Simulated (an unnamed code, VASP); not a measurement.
**SnSe2: VASP beside the unnamed code**

The input INCAR:

```
ALGO = Normal
EDIFF = 1E-7
ENCUT = 520
GGA = PE
ISIF = 2
ISMEAR = 0
LASPH = True
LCHARG = False
LREAL = False
LWAVE = False
NBANDS = 20
NELM = 60
PREC = Accurate
SIGMA = 0.05
```

Contents of KPOINTS:

```
k-points
0
Gamma
  12 12 4
```

The input POSCAR:

```
SnSe2
1.0
    3.8717468171      0.0000000000      0.0000000000
   -1.9358734086      3.3530311007      0.0000000000
    0.0000000000      0.0000000000      6.9880221146
Sn Se
1 2
Direct
    0.0000000000      0.0000000000      0.0000000000
    0.3287806912      0.6575613824      0.2250332632
    0.6621140245      0.3242280491      0.7687346438
```

Input for the unnamed code:

```yaml
crystal:
  lattice:
    - [3.8717468171, 0.0, 0.0]
    - [-1.9358734086, 3.3530311007, 0.0]
    - [0.0, 0.0, 6.9880221146]
  atoms:
    - { symbol: Sn, position: [0.0, 0.0, 0.0] }
    - { symbol: Se, position: [0.3287806912, 0.6575613824, 0.2250332632] }
    - { symbol: Se, position: [0.6621140245, 0.3242280491, 0.7687346438] }
basis:
  ecutwfc: 420
kpoints:
  mp_grid: { grid: [12, 12, 4] }
hamiltonian:
  xc: pbe
scf:
  occupations: { method: gaussian, width: 0.05 }
output:
  forces: true
  stress: true
  eigenvalues: true
```

Change from the starting cell: all Se atoms moved +0.037 Å, as atom 2 towards its neighbour atom 1 (Sn) at 2.746 Å.

Alike in both runs: task single point; functional PBE; k mesh 12 × 12 × 4; occupations gaussian, width 0.05 eV; no spin polarisation.

```csv
,VASP,unnamed code
version,VASP 6.6.1,unnamed code
potentials or method,"VASP PAW PBE potentials, release 64 (Sn_d, Se)","scalar-relativistic, plane waves, PAW"
plane-wave cutoff (eV),520,420
valence electrons in the cell,26,46
```

```tsv
	VASP	unnamed code	unnamed code less VASP
gap on the k mesh at the Fermi level (eV)	0.69	0.69	+0.002
least direct gap on the mesh (eV)	1.07	1.07	+0.003
pressure (GPa)	0.1	0.0	-0.05
rms of the force components (eV/Å)	0.144	0.142	-0.0013
```

Atom by atom the forces differ by 0.006 eV/Å (rms over components). VASP's potentials hold 26 valence electrons a cell and the unnamed code's 46, so a difference there can come from the potentials and not from the codes.

How long it took:

- unnamed code: 30 s of wall time on 1 thread of an Arm Neoverse V2, started by `dft run input.yaml --threads 1 --pin off --max-ram 2560MiB --backend cpu --events-out ev --progress --plain --runs-dir out`.

Each time is that of a single run on a host shared with other jobs, which can slow it. A time includes anything else that the run computed. The unnamed code was a development build.
